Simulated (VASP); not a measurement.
Wanted: the native input for a VASP 6.6.1 run.

```yaml
Task: single point
Functional: LDA
Potentials_or_basis: VASP PAW LDA potentials, release 64 (Sr_sv)
Cutoff: 500 eV
k_mesh: 10 × 10 × 10
Occupations: fermi-dirac, width 0.1 eV
Spin: no spin polarisation
Dipole_correction: no
Further_INCAR_settings: ALGO = Normal; EDIFF = 1e-06; NBANDS = 11
```

The structure of Sr lies in POSCAR:

```
Sr
1.0
    3.5156038845      0.0000000000      0.0000000000
    0.0000000000      3.5156038845      0.0000000000
    0.0000000000      0.0000000000      3.5156038845
Sr
1
Direct
    0.0000000000      0.0000000000      0.0000000000
```

This isn't the form of Sr at room conditions, which is fcc.

One way to write it, as run:

INCAR

```
SYSTEM = Sr
  PREC = Accurate
  ENCUT = 500
  EDIFF = 1E-6
  ISMEAR = -1
  SIGMA = 0.1
  LREAL = .False.
  LASPH = .True.
  NELM = 120
  ALGO = Normal
  ISIF = 2
  LWAVE = .False.
  LCHARG = .False.
  NBANDS = 11
  GGA_COMPAT = .False.
```

KPOINTS

```
Automatic mesh
0
Gamma
  10 10 10
  0 0 0
```

Potentials or basis: VASP PAW LDA potentials, release 64 (Sr_sv).

Launch:

```bash
$ cat potpaw_LDA.64/Sr_sv/POTCAR > POTCAR
$ mpirun -np 1 vasp_std > vasp.out
```

Results of the run:

The pressure is 1.3 GPa and the band gap on the k mesh is zero (bands 5 and 6 overlap by 0.45 eV).

It took 28 s on 1 thread of Intel Xeon 8481C, on a shared host, peak memory 0.15 GiB.
